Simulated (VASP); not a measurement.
# In3Se (Fm-3m) in VASP: single point with PBE

Aim: the single point of In3Se with PBE.

Everything below comes from runs of VASP 6.6.1. Logs are shortened: lines on timing, memory, paths and dates and some standing lists are left out, and cuts for length are marked.

**1. The cell of the first run**

The structure is cubic, space group Fm-3m (No. 225). Conventional cell: a = 7.600 Å, b = 7.600 Å, c = 7.600 Å, α = 90.00°, β = 90.00°, γ = 90.00°. Se (site symmetry m-3m) has 14 In at 3.29 to 3.80 Å within 4.3 Å. Within 4.3 Å of In (site symmetry m-3m) lie 8 In at 3.29 Å and 6 Se at 3.80 Å. Within 4.3 Å of In (site symmetry -43m) lie 4 Se at 3.29 Å and 10 In at 3.29 to 3.80 Å.

**2. Single point, PBE**

Input file INCAR:

```
PREC     = Accurate       # precision mode
ENCUT    = 500            # plane-wave cutoff, eV
EDIFF    = 1E-6           # SCF threshold, eV
ISMEAR   = -1             # smearing method
SIGMA    = 0.1            # smearing width, eV
LREAL    = F              # projectors in reciprocal space
LASPH    = T              # aspherical terms in the spheres
NELM     = 120            # most SCF steps
ALGO     = Normal         # electronic algorithm
ISIF     = 2              # what is computed and relaxed
LWAVE    = F              # write WAVECAR
LCHARG   = F              # write CHGCAR
GGA      = PE             # functional
NBANDS   = 30             # bands
GGA_COMPAT= F
```

Input file KPOINTS:

```
regular mesh
0
Gamma
  5 5 5
```

Input file POSCAR:

```
In3Se
1.0
    0.0000000000      3.7998806082      3.7998806082
    3.7998806082      0.0000000000      3.7998806082
    3.7998806082      3.7998806082      0.0000000000
Se In
1 3
Direct
    0.0000000000      0.0000000000      0.0000000000
    0.5000000000      0.5000000000      0.5000000000
    0.2500000000      0.2500000000      0.2500000000
    0.7500000000      0.7500000000      0.7500000000
```

Potentials or basis: VASP PAW PBE potentials, release 64 (Se, In_d).

Started as:

```sh
$ cat potpaw_PBE.64/Se/POTCAR potpaw_PBE.64/In_d/POTCAR > POTCAR
$ mpirun -np 1 vasp_std > vasp.out
```

OUTCAR:

```text
PREC = Accurate
   ENCUT = 500
   EDIFF = 1E-6
   ISMEAR = -1
   LREAL = F
   LASPH = T
   NELM = 120
   ISIF = 2
   GGA = PE

 ion  position               nearest neighbor table
   1  0.000  0.000  0.000-   4 3.29   4 3.29   4 3.29   3 3.29   3 3.29   3 3.29   4 3.29   3 3.29

   2  0.500  0.500  0.500-   3 3.29   3 3.29   3 3.29   4 3.29   4 3.29   4 3.29   4 3.29   3 3.29

   3  0.250  0.250  0.250-   1 3.29   1 3.29   1 3.29   2 3.29   2 3.29   2 3.29   2 3.29   1 3.29
                             4 3.80   4 3.80   4 3.80   4 3.80   4 3.80   4 3.80
   4  0.750  0.750  0.750-   2 3.29   2 3.29   2 3.29   1 3.29   1 3.29   1 3.29   2 3.29   1 3.29
                             3 3.80   3 3.80   3 3.80   3 3.80   3 3.80   3 3.80

  LATTYP: Found a face centered cubic cell.
 ALAT       =     7.5997612164

  Lattice vectors:

 A1 = (   0.0000000000,   3.7998806082,   3.7998806082)
 A2 = (   3.7998806082,   0.0000000000,   3.7998806082)
 A3 = (   3.7998806082,   3.7998806082,   0.0000000000)

Analysis of symmetry for initial positions (statically):
=====================================================================
 Subroutine PRICEL returns:
 Original cell was already a primitive cell.

 Routine SETGRP: Setting up the symmetry group for a
 face centered cubic supercell.

 Subroutine GETGRP returns: Found 48 space group operations
 (whereof 48 operations were pure point group operations)
 out of a pool of 48 trial point group operations.

The static configuration has the point symmetry O_h .

Analysis of symmetry for dynamics (positions and initial velocities):
=====================================================================
 Subroutine PRICEL returns:
 Original cell was already a primitive cell.

 Routine SETGRP: Setting up the symmetry group for a
 face centered cubic supercell.

 Subroutine GETGRP returns: Found 48 space group operations
 (whereof 48 operations were pure point group operations)
 out of a pool of 48 trial point group operations.

The dynamic configuration has the point symmetry O_h .

 Subroutine INISYM returns: Found 48 space group operations
 (whereof 48 operations are pure point group operations),
 and found     1 'primitive' translations

----------------------------------------------------------------------------------------

                                     Primitive cell

  volume of cell :     109.7337

  direct lattice vectors                    reciprocal lattice vectors
     0.000000000  3.799880608  3.799880608    -0.131583082  0.131583082  0.131583082
[... 76 lines left out ...]
   LREAL  =      F    real-space projection
   EDIFFG = 0.1E-04   stopping-criterion for IOM
   NSW    =      0    number of steps for IOM
   IBRION =     -1    ionic relax: 0-MD 1-quasi-New 2-CG
   NFREE  =      0    steps in history (QN), initial steepest desc. (CG)
   ISIF   =      2    stress and relaxation
   ISYM   =      2    0-nonsym 1-usesym 2-fastsym
   POTIM  = 0.5000    time-step for ionic-motion
   TEBEG  =    0.0;   TEEND  =   0.0 temperature during run
   PSTRESS=    0.0 pullay stress
   NELECT =      45.0000    total number of electrons
   NUPDOWN=      -1.0000    fix difference up-down
   EMIN   =  10.00;   EMAX   =-10.00  energy-range for DOS
   EFERMI =   0.00;   METHOD = LEGACY
   ISMEAR =    -1;   SIGMA  =   0.10  broadening in eV -4-tet -1-fermi 0-gaus
   EFERMI_NEDOS =   21; number of points for ismear=-14 and -15
   IALGO  =     38    algorithm
   IMIX   =      4    mixing-type and parameters
     AMIX     =   0.40;   BMIX     =  1.00
     AMIX_MAG =   1.60;   BMIX_MAG =  1.00
  volume/ion in A,a.u.               =      27.43       185.13
  Fermi-wavevector in a.u.,A,eV,Ry     =   1.216277  2.298430 20.127493  1.479329
  Thomas-Fermi vector in A             =   2.351636
   LORBIT       =      0    0 simple, 1 ext, 2 COOP (PROOUT), +10 PAW based schemes
   GGA     = PE    functional components
   LHFCALC =     F    Hartree Fock is set to
   AEXX    =    0.0000 exact exchange contribution
   IVDW    =     0    specifies the selected vdW correction
   LEPSILON=     F    determine dielectric tensor
   LRPA    =     F    only Hartree local field effects (RPA)
 non-spin polarized calculation
  energy-cutoff  :      500.00
  volume of cell :      109.73
 maximum number of plane-waves:      2812
   NGX = 19   NGY = 19   NGZ = 19

 number of electron      44.9999978 magnetization

 Free energy of the ion-electron system (eV)
  ---------------------------------------------------
  ext. energy  EPLUGINS =         0.00000000
  ---------------------------------------------------
  free energy    TOTEN  =       -11.26415543 eV

  energy without entropy =      -11.13220663  energy(sigma->0) =      -11.19818103

 E-fermi :   6.0338     XC(G=0):  -9.7959

 val. band max:        6.0092988694   @ k =  -0.4000   0.2000   0.0000
 cond. band min:       6.0528970983   @ k =  -0.2000   0.2000   0.0000
 fundamental gap:      0.0435982289
 Fermi energy:         6.0337656593

 k-point     1 :       0.0000    0.0000    0.0000
  band No.  band energies     occupation
      1      -8.7373      2.00000
      2      -8.7373      2.00000
      3      -8.7373      2.00000
      4      -8.7239      2.00000
      5      -8.7239      2.00000
      6      -8.5223      2.00000
[... 319 lines left out ...]
     29      11.4372      0.00000
     30      12.1565      0.00000

------------------------ aborting loop because EDIFF is reached ----------------------------------------

  FORCE on cell =-STRESS in cart. coord.  units (eV):
  Direction    XX          YY          ZZ          XY          YZ          ZX
  --------------------------------------------------------------------------------------
  -------------------------------------------------------------------------------------
  Total       -0.0052274     -0.0052274     -0.0052274      0.0000000      0.0000000      0.0000000
  in kB       -0.0763238     -0.0763238     -0.0763238      0.0000000      0.0000000      0.0000000
  external PRESSURE =      -0.0763238 kB  Pullay stress =       0.0000000 kB

 VOLUME and BASIS-vectors are now :
 -----------------------------------------------------------------------------
  energy-cutoff  :      500.00
  volume of cell :      109.73
      direct lattice vectors                 reciprocal lattice vectors
     0.000000000  3.799880608  3.799880608    -0.131583082  0.131583082  0.131583082
     3.799880608  0.000000000  3.799880608     0.131583082 -0.131583082  0.131583082
     3.799880608  3.799880608  0.000000000     0.131583082  0.131583082 -0.131583082

 POSITION                                       TOTAL-FORCE (eV/Angst)
 -----------------------------------------------------------------------------------
      0.00000      0.00000      0.00000        -0.000000     -0.000000     -0.000000
      3.79988      3.79988      3.79988        -0.000000     -0.000000     -0.000000
      1.89994      1.89994      1.89994         0.000000      0.000000      0.000000
      5.69982      5.69982      5.69982         0.000000     -0.000000     -0.000000
 -----------------------------------------------------------------------------------
    total drift:                               -0.000000     -0.000000      0.000000

  FREE ENERGIE OF THE ION-ELECTRON SYSTEM (eV)
  ---------------------------------------------------
  free  energy   TOTEN  =       -11.2641554290 eV

  energy  without entropy=      -11.1322066250  energy(sigma->0) =      -11.19818103
```

OSZICAR:

```text
N       E                     dE             d eps       ncg     rms          rms(c)
DAV:   1     0.402369915489E+03    0.40237E+03   -0.21045E+04   600   0.184E+03
DAV:   2     0.305677763223E+02   -0.37180E+03   -0.36388E+03   612   0.442E+02
DAV:   3    -0.959210060119E+01   -0.40160E+02   -0.38847E+02   726   0.160E+02
DAV:   4    -0.115583270237E+02   -0.19662E+01   -0.19399E+01   684   0.358E+01
DAV:   5    -0.116376464382E+02   -0.79319E-01   -0.79299E-01   840   0.650E+00    0.439E+00
DAV:   6    -0.112670776332E+02    0.37057E+00   -0.14450E+00   936   0.984E+00    0.255E+00
DAV:   7    -0.112684872619E+02   -0.14096E-02   -0.16427E-01   708   0.310E+00    0.105E+00
DAV:   8    -0.112648068871E+02    0.36804E-02   -0.17457E-02   818   0.107E+00    0.302E-01
DAV:   9    -0.112641654348E+02    0.64145E-03   -0.29258E-03   842   0.334E-01    0.109E-01
DAV:  10    -0.112641452427E+02    0.20192E-04   -0.51349E-04   820   0.229E-01    0.359E-02
DAV:  11    -0.112641573581E+02   -0.12115E-04   -0.11075E-04   770   0.101E-01    0.142E-02
DAV:  12    -0.112641549597E+02    0.23984E-05   -0.13127E-05   648   0.201E-02    0.475E-03
DAV:  13    -0.112641554290E+02   -0.46928E-06   -0.15150E-06   452   0.723E-03
   1 F= -.11264155E+02 E0= -.11198181E+02  d E =-.131949E+00
```

stdout:

```text
POSCAR found type information on POSCAR SeIn
 POSCAR found :  2 types and       4 ions
 scaLAPACK will be used
 LDA part: xc-table for (Slater+PW92), standard interpolation
 POSCAR, INCAR and KPOINTS ok, starting setup
 FFT: planning ... GRIDC
 FFT: planning ... GRID_SOFT
 FFT: planning ... GRID
 WAVECAR not read
 entering main loop
```

Run time: 36 s. Hardware: 1 thread of Intel Xeon 8481C, shared host; peak memory 0.24 GiB.

Results:

```yaml
Free_energy: -11.2642 eV
Pressure: 0.0 GPa
Band_gap_on_the_k_mesh: zero (an odd number of electrons rules out a gap without spin polarisation)
```

Levels at points of the mesh, in eV from the Fermi level:
```tsv
k point	band 20	band 21	band 22	band 23	band 24	band 25
(0.00, 0.00, 0.00)	-2.44	-2.27	-0.35	0.16	0.16	0.16
```

Caveat: spin-orbit coupling is left out, which moves the levels of the heavy elements.

The gap in the log of VASP goes by the Fermi energy; the results here count the filled bands.